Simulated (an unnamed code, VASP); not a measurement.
## B3As4: VASP beside the unnamed code

Contents of INCAR:

```
SYSTEM = B3As4
  PREC = Accurate
  ENCUT = 500
  EDIFF = 1E-7
  ISMEAR = 0
  SIGMA = 0.1
  LREAL = .False.
  LASPH = .True.
  NELM = 120
  ALGO = Normal
  ISIF = 3
  LWAVE = .False.
  LCHARG = .False.
  GGA = PE
  IBRION = 2
  NSW = 100
  EDIFFG = -0.01
  GGA_COMPAT = .False.
  NELMIN = 4
```

File KPOINTS:

```
regular mesh
0
Gamma
  6 6 6
  0 0 0
```

The input POSCAR:

```
B3As4
1.0
   -3.8004180818      3.8004180818      3.8004180818
    3.8004180818     -3.8004180818      3.8004180818
    3.8004180818      3.8004180818     -3.8004180818
B As
6 8
Direct
    0.1250000000      0.8750000000      0.2500000000
    0.2500000000      0.1250000000      0.8750000000
    0.8750000000      0.2500000000      0.1250000000
    0.7500000000      0.3750000000      0.6250000000
    0.6250000000      0.7500000000      0.3750000000
    0.3750000000      0.6250000000      0.7500000000
    0.5000000000      0.0000000000      0.4410363550
    0.0589636450      0.0589636450      0.0589636450
    0.0000000000      0.4410363550      0.5000000000
    0.5000000000      0.0000000000      0.9410363550
    0.5589636450      0.5589636450      0.5589636450
    0.0000000000      0.9410363550      0.5000000000
    0.9410363550      0.5000000000      0.0000000000
    0.4410363550      0.5000000000      0.0000000000
```

Input for the unnamed code:

```yaml
crystal:
  lattice:
    - [-3.8004180818, 3.8004180818, 3.8004180818]
    - [3.8004180818, -3.8004180818, 3.8004180818]
    - [3.8004180818, 3.8004180818, -3.8004180818]
  atoms:
    - { symbol: B, position: [0.125, 0.875, 0.25] }
    - { symbol: B, position: [0.25, 0.125, 0.875] }
    - { symbol: B, position: [0.875, 0.25, 0.125] }
    - { symbol: B, position: [0.75, 0.375, 0.625] }
    - { symbol: B, position: [0.625, 0.75, 0.375] }
    - { symbol: B, position: [0.375, 0.625, 0.75] }
    - { symbol: As, position: [0.5, 0.0, 0.441036355] }
    - { symbol: As, position: [0.058963645, 0.058963645, 0.058963645] }
    - { symbol: As, position: [0.0, 0.441036355, 0.5] }
    - { symbol: As, position: [0.5, 0.0, 0.941036355] }
    - { symbol: As, position: [0.558963645, 0.558963645, 0.558963645] }
    - { symbol: As, position: [0.0, 0.941036355, 0.5] }
    - { symbol: As, position: [0.941036355, 0.5, 0.0] }
    - { symbol: As, position: [0.441036355, 0.5, 0.0] }
basis:
  ecutwfc: 420
kpoints:
  mp_grid: { grid: [6, 6, 6] }
hamiltonian:
  xc: pbe
scf:
  occupations: { method: gaussian, width: 0.1 }
output:
  forces: true
  stress: true
  eigenvalues: true
relax:
  adjacent_minimum: "off"
  f_tol: 0.01
  max_steps: 80
  cell: { stress_tol: 0.05 }
```

Alike in both runs: task relaxation of cell and atoms; functional PBE; k mesh 6 × 6 × 6; occupations gaussian, width 0.1 eV; no spin polarisation.

```csv
,VASP,unnamed code
version,VASP 6.6.1,unnamed code
potentials or method,"VASP PAW PBE potentials, release 64 (B, As)","scalar-relativistic, plane waves, PAW"
plane-wave cutoff (eV),500,420
valence electrons in the cell,58,138
```

```tsv
	VASP	unnamed code	unnamed code less VASP
gap on the k mesh at the Fermi level, each at its own relaxed structure (eV)	none	none	-
relaxed volume (Å³/atom)	15.60	15.54	-0.065
relaxed length of the cell vector where the two differ most in proportion (Å)	6.571	6.562	-0.0092
```

A gap of «none» marks a metal or a gap that the smearing closes. VASP's potentials hold 58 valence electrons a cell and the unnamed code's 138, so a difference there can come from the potentials and not from the codes.

Run times:

- unnamed code: 130 s of wall time on 1 thread of an Arm Neoverse V1, started by `dft run input.yaml --threads 1 --pin off --max-ram 2560MiB --backend cpu --events-out ev --progress --plain --runs-dir out`.

Each time is that of a single run on a shared host, so it is rough. The unnamed code's time covers its whole relaxation, of 4 steps. The unnamed code was a development build. These times show the scale of the cost.
